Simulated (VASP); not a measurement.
# TiS2 in VASP: single point with LDA

Aim: the single point of TiS2 with LDA.

Everything below comes from runs of VASP 6.6.1. Logs are shortened: lines on timing, memory, paths and dates and some standing lists are left out, and cuts for length are marked.

## 1. The cell of the first run

The cell holds a sheet with vacuum, 3 atoms: a = 3.320 Å, b = 3.320 Å, c = 29.520 Å, α = 90.00°, β = 90.00°, γ = 120.00°.

## 2. Single point, LDA

The input, INCAR:

```
PREC     = Accurate       # precision mode
ENCUT    = 400            # plane-wave cutoff, eV
EDIFF    = 1E-6           # SCF threshold, eV
ISMEAR   = 0              # smearing method
SIGMA    = 0.08           # smearing width, eV
LREAL    = False          # projectors in reciprocal space
LASPH    = True           # aspherical terms in the spheres
NELM     = 120            # most SCF steps
ALGO     = Normal         # electronic algorithm
ISIF     = 2              # what is computed and relaxed
LWAVE    = False          # write WAVECAR
LCHARG   = False          # write CHGCAR
LDIPOL   = True         
IDIPOL   = 3            
DIPOL    = 0.5 0.5 0.286
NBANDS   = 19             # bands
GGA_COMPAT= False        
NELMDL   = -8
```

The input, KPOINTS:

```
Automatic mesh
0
Gamma
  12 12 1
```

The input, POSCAR:

```
TiS2
1.0
    3.3198475148      0.0000000000      0.0000000000
   -1.6599237574      2.8750722845      0.0000000000
    0.0000000000      0.0000000000     29.5200000028
S Ti
2 1
Direct
    0.3333333333      0.6666666667      0.2376244118
    0.6666666667      0.3333333333      0.3335137995
    0.0000000000      0.0000000000      0.2855691057
```

Potentials or basis: VASP PAW LDA potentials, release 64 (S, Ti_sv).

Launch:

```sh
$ cat potpaw_LDA.64/S/POTCAR potpaw_LDA.64/Ti_sv/POTCAR > POTCAR
$ mpirun -np 1 vasp_std > vasp.out
```

OUTCAR:

```text
PREC = Accurate
   ENCUT = 400
   EDIFF = 1E-6
   ISMEAR = 0
   LREAL = False
   LASPH = True
   NELM = 120
   ISIF = 2
   NELMDL = -8

 ion  position               nearest neighbor table
   1  0.333  0.667  0.238-   3 2.38   3 2.38   3 2.38
   2  0.667  0.333  0.334-   3 2.38   3 2.38   3 2.38
   3  0.000  0.000  0.286-   2 2.38   2 2.38   2 2.38   1 2.38   1 2.38   1 2.38

  LATTYP: Found a hexagonal cell.
 ALAT       =     3.3198475148
 C/A-ratio  =     8.8919746679

  Lattice vectors:

 A1 = (   3.3198475148,   0.0000000000,   0.0000000000)
 A2 = (  -1.6599237574,   2.8750722845,   0.0000000000)
 A3 = (   0.0000000000,   0.0000000000,  29.5200000028)

Analysis of symmetry for initial positions (statically):
=====================================================================
 Subroutine PRICEL returns:
 Original cell was already a primitive cell.

 Routine SETGRP: Setting up the symmetry group for a
 hexagonal supercell.

 Subroutine GETGRP returns: Found 12 space group operations
 (whereof  6 operations were pure point group operations)
 out of a pool of 24 trial point group operations.

The static configuration has the point symmetry C_3v.
 The point group associated with its full space group is D_3d.

Analysis of symmetry for dynamics (positions and initial velocities):
=====================================================================
 Subroutine PRICEL returns:
 Original cell was already a primitive cell.

 Routine SETGRP: Setting up the symmetry group for a
 hexagonal supercell.

 Subroutine GETGRP returns: Found 12 space group operations
 (whereof  6 operations were pure point group operations)
 out of a pool of 24 trial point group operations.

The dynamic configuration has the point symmetry C_3v.
 The point group associated with its full space group is D_3d.

 Subroutine INISYM returns: Found 12 space group operations
 (whereof  6 operations are pure point group operations),
 and found     1 'primitive' translations

----------------------------------------------------------------------------------------

                                     Primitive cell

  volume of cell :     281.7625

  direct lattice vectors                    reciprocal lattice vectors
     3.319847515  0.000000000  0.000000000     0.301218654  0.173908671  0.000000000
    -1.659923757  2.875072284  0.000000000     0.000000000  0.347817342  0.000000000
     0.000000000  0.000000000 29.520000003     0.000000000  0.000000000  0.033875339

  length of vectors
     3.319847515  3.319847515 29.520000003     0.347817342  0.347817342  0.033875339

  position of ions in fractional coordinates (direct lattice)
     0.333333333  0.666666667  0.237624412
     0.666666667  0.333333333  0.333513799
     0.000000000  0.000000000  0.285569106

  ion indices of the primitive-cell ions
   primitive index   ion index
                 1           1
                 2           2
                 3           3

----------------------------------------------------------------------------------------

 KPOINTS: Automatic mesh

Automatic generation of k-mesh.
 Grid dimensions read from file:
 generate k-points for:   12   12    1

 Generating k-lattice:

  Cartesian coordinates                     Fractional coordinates (reciprocal lattice)
     0.025101555  0.014492389  0.000000000     0.083333333  0.000000000  0.000000000
     0.000000000  0.028984778  0.000000000     0.000000000  0.083333333  0.000000000
     0.000000000  0.000000000  0.033875339     0.000000000  0.000000000  1.000000000

  Length of vectors
     0.028984778  0.028984778  0.033875339

  Shift w.r.t. Gamma in fractional coordinates (k-lattice)
     0.000000000  0.000000000  0.000000000

 Subroutine IBZKPT returns following result:
 ===========================================

 Found     19 irreducible k-points:

 Following reciprocal coordinates:
            Coordinates               Weight
  0.000000  0.000000  0.000000      1.000000
  0.083333 -0.000000  0.000000      6.000000
  0.166667 -0.000000  0.000000      6.000000
  0.250000 -0.000000  0.000000      6.000000
  0.333333 -0.000000  0.000000      6.000000
  0.416667 -0.000000  0.000000      6.000000
[... 11 lines left out ...]
  0.333333  0.250000  0.000000     12.000000
  0.333333  0.333333  0.000000      2.000000
   k-points           NKPTS =     19   k-points in BZ     NKDIM =     19   number of bands    NBANDS=     19
   number of dos      NEDOS =    301   number of ions     NIONS =      3
   total plane-waves  NPLWV = 112896
   dimension x,y,z NGX =    24 NGY =   24 NGZ =  196
   dimension x,y,z NGXF=    48 NGYF=   48 NGZF=  392
   ions per type =               2   1
   NGX,Y,Z   is equivalent  to a cutoff of  12.02, 12.02, 11.04 a.u.
   NGXF,Y,Z  is equivalent  to a cutoff of  24.04, 24.04, 22.08 a.u.
 SYSTEM =  unknown system
   PREC   = accura    normal or accurate (medium, high low for compatibility)
   ISTART =      0    job   : 0-new  1-cont  2-samecut
   ICHARG =      2    charge: 1-file 2-atom 10-const
   ISPIN  =      1    spin polarized calculation?
   LNONCOLLINEAR =      F non collinear calculations
   LSORBIT =      F    spin-orbit coupling
   LASPH  =      T    aspherical Exc in radial PAW
   ENCUT  =  400.0 eV  29.40 Ry    5.42 a.u.   5.41  5.41 48.14*2*pi/ulx,y,z
   NELM   =    120;   NELMIN=  2; NELMDL= -8     # of ELM steps
   EDIFF  = 0.1E-05   stopping-criterion for ELM
   LREAL  =      F    real-space projection
   EDIFFG = 0.1E-04   stopping-criterion for IOM
   NSW    =      0    number of steps for IOM
   IBRION =     -1    ionic relax: 0-MD 1-quasi-New 2-CG
   NFREE  =      0    steps in history (QN), initial steepest desc. (CG)
   ISIF   =      2    stress and relaxation
   ISYM   =      2    0-nonsym 1-usesym 2-fastsym
   POTIM  = 0.5000    time-step for ionic-motion
   TEBEG  =    0.0;   TEEND  =   0.0 temperature during run
   PSTRESS=    0.0 pullay stress
   NELECT =      24.0000    total number of electrons
   NUPDOWN=      -1.0000    fix difference up-down
   EMIN   =  10.00;   EMAX   =-10.00  energy-range for DOS
   EFERMI =   0.00;   METHOD = LEGACY
   ISMEAR =     0;   SIGMA  =   0.08  broadening in eV -4-tet -1-fermi 0-gaus
   EFERMI_NEDOS =   21; number of points for ismear=-14 and -15
   IALGO  =     38    algorithm
   IMIX   =      4    mixing-type and parameters
     AMIX     =   0.40;   BMIX     =  1.00
     AMIX_MAG =   1.60;   BMIX_MAG =  1.00
  volume/ion in A,a.u.               =      93.92       633.81
  Fermi-wavevector in a.u.,A,eV,Ry     =   0.720307  1.361182  7.059272  0.518842
  Thomas-Fermi vector in A             =   1.809725
   LORBIT       =      0    0 simple, 1 ext, 2 COOP (PROOUT), +10 PAW based schemes
   GGA     = CA    functional components
   LHFCALC =     F    Hartree Fock is set to
   AEXX    =    0.0000 exact exchange contribution
   IVDW    =     0    specifies the selected vdW correction
   LEPSILON=     F    determine dielectric tensor
   LRPA    =     F    only Hartree local field effects (RPA)
 non-spin polarized calculation
 Gauss-broadening in eV      SIGMA  =   0.08
  energy-cutoff  :      400.00
  volume of cell :      281.76
 maximum number of plane-waves:      5209
 NGX is ok and might be reduce to    24

 dipolmoment           0.000000      0.000000      0.000001 electrons x Angstroem

 number of electron      24.0000001 magnetization

 dipolmoment           0.000000      0.000000     -0.000001 electrons x Angstroem

 Free energy of the ion-electron system (eV)
  ---------------------------------------------------
  ext. energy  EPLUGINS =         0.00000000
  ---------------------------------------------------
  free energy    TOTEN  =       -21.83770812 eV

  energy without entropy =      -21.83578830  energy(sigma->0) =      -21.83674821

 E-fermi :  -3.6823     XC(G=0):  -2.4316

 val. band max:       -3.9024481574   @ k =   0.0833  -0.0000   0.0000
 cond. band min:      -3.6687696420   @ k =   0.5000  -0.0000   0.0000
 fundamental gap:      0.2336785154
 Fermi energy:        -3.6822685397

 k-point     1 :       0.0000    0.0000    0.0000
  band No.  band energies     occupation
      1     -60.3895      2.00000
      2     -37.0492      2.00000
      3     -36.9684      2.00000
      4     -36.9684      2.00000
      5     -17.3714      2.00000
      6     -16.0705      2.00000
[... 11 lines left out ...]
     18       1.7104      0.00000
     19       1.9047      0.00000

 k-point     2 :       0.0833   -0.0000    0.0000
  band No.  band energies     occupation
      1     -60.3882      2.00000
      2     -37.0467      2.00000
      3     -36.9809      2.00000
      4     -36.9712      2.00000
      5     -17.2803      2.00000
      6     -16.0390      2.00000
[... 11 lines left out ...]
     18       1.8672      0.00000
     19       2.0384      0.00000

 k-point     3 :       0.1667   -0.0000    0.0000
  band No.  band energies     occupation
      1     -60.3846      2.00000
      2     -37.0399      2.00000
      3     -37.0148      2.00000
      4     -36.9788      2.00000
      5     -17.0196      2.00000
      6     -15.9510      2.00000
[... 11 lines left out ...]
     18       2.2632      0.00000
     19       2.4186      0.00000

 k-point     4 :       0.2500   -0.0000    0.0000
  band No.  band energies     occupation
      1     -60.3798      2.00000
      2     -37.0611      2.00000
      3     -37.0301      2.00000
      4     -36.9892      2.00000
      5     -16.6296      2.00000
      6     -15.8240      2.00000
[... 11 lines left out ...]
     18       2.7685      0.00000
     19       2.9947      0.00000

 k-point     5 :       0.3333   -0.0000    0.0000
  band No.  band energies     occupation
      1     -60.3751      2.00000
      2     -37.1066      2.00000
      3     -37.0207      2.00000
      4     -36.9996      2.00000
      5     -16.1920      2.00000
      6     -15.6808      2.00000
[... 11 lines left out ...]
     18       2.8756      0.00000
     19       3.7299      0.00000
[... 224 lines left out ...]
      2     -37.1359      2.00000
      3     -37.0391      2.00000
      4     -37.0091      2.00000
      5     -15.6163      2.00000
      6     -15.4316      2.00000
[... 11 lines left out ...]
     18       3.5534      0.00000
     19       3.6735      0.00000

 k-point    17 :       0.2500    0.2500    0.0000
  band No.  band energies     occupation
      1     -60.3703      2.00000
      2     -37.1166      2.00000
      3     -37.0458      2.00000
      4     -37.0112      2.00000
      5     -15.6866      2.00000
      6     -15.5408      2.00000
[... 11 lines left out ...]
     18       3.8301      0.00000
     19       4.0906      0.00000

 k-point    18 :       0.3333    0.2500    0.0000
  band No.  band energies     occupation
      1     -60.3685      2.00000
      2     -37.1180      2.00000
      3     -37.0647      2.00000
      4     -37.0079      2.00000
      5     -15.5152      2.00000
      6     -15.4478      2.00000
[... 11 lines left out ...]
     18       3.9757      0.00000
     19       4.2272      0.00000

 k-point    19 :       0.3333    0.3333    0.0000
  band No.  band energies     occupation
      1     -60.3679      2.00000
      2     -37.0951      2.00000
      3     -37.0951      2.00000
      4     -37.0067      2.00000
      5     -15.4335      2.00000
      6     -15.4335      2.00000
[... 11 lines left out ...]
     18       4.0295      0.00000
     19       4.7679      0.00000

------------------------ aborting loop because EDIFF is reached ----------------------------------------

 vacuum level on the upper side and lower side of the slab       (xc-potential included)        -0.007        -0.007

  FORCE on cell =-STRESS in cart. coord.  units (eV):
  Direction    XX          YY          ZZ          XY          YZ          ZX
  --------------------------------------------------------------------------------------
  -------------------------------------------------------------------------------------
  Total       -0.0398260     -0.0398260     -0.0171874      0.0000000      0.0000000      0.0000000
  in kB       -0.2264615     -0.2264615     -0.0977321      0.0000000      0.0000000      0.0000000
  external PRESSURE =      -0.1835517 kB  Pullay stress =       0.0000000 kB

 VOLUME and BASIS-vectors are now :
 -----------------------------------------------------------------------------
  energy-cutoff  :      400.00
  volume of cell :      281.76
      direct lattice vectors                 reciprocal lattice vectors
     3.319847515  0.000000000  0.000000000     0.301218654  0.173908671  0.000000000
    -1.659923757  2.875072284  0.000000000     0.000000000  0.347817342  0.000000000
     0.000000000  0.000000000 29.520000003     0.000000000  0.000000000  0.033875339

 POSITION                                       TOTAL-FORCE (eV/Angst)
 -----------------------------------------------------------------------------------
     -0.00000      1.91671      7.01467         0.000000     -0.000000     -0.028803
      1.65992      0.95836      9.84533        -0.000000      0.000000      0.028803
      0.00000      0.00000      8.43000         0.000000      0.000000      0.000000
 -----------------------------------------------------------------------------------
    total drift:                               -0.000000      0.000000     -0.000047

  FREE ENERGIE OF THE ION-ELECTRON SYSTEM (eV)
  ---------------------------------------------------
  free  energy   TOTEN  =       -21.8377081189 eV

  energy  without entropy=      -21.8357883046  energy(sigma->0) =      -21.83674821

 vacuum level on the upper side and lower side of the slab         2.260         2.261
```

Wall time 95 s (1 thread of Intel Xeon 8259CL, shared host); peak memory 0.28 GiB.

Results:

```
Free energy            : -21.8377 eV
Largest force          : 0.029 eV/Å
Band gap on the k mesh : zero (bands 12 and 13 overlap by 0.27 eV)
```

Forces on the atoms (eV/Å):
```
S    0.000  0.000 -0.029
S    0.000  0.000  0.029
Ti   0.000  0.000  0.000
```

Levels at points of the mesh, in eV from the Fermi level:
```tsv
k point	band 10	band 11	band 12	band 13	band 14	band 15
(0.00, 0.00, 0.00)	-1.51	0.28	0.28	0.53	0.53	1.10
(0.50, 0.00, 0.00)	-2.72	-1.93	-1.22	0.01	1.73	2.18
```

The gap in the log of VASP goes by the Fermi energy; the results here count the filled bands.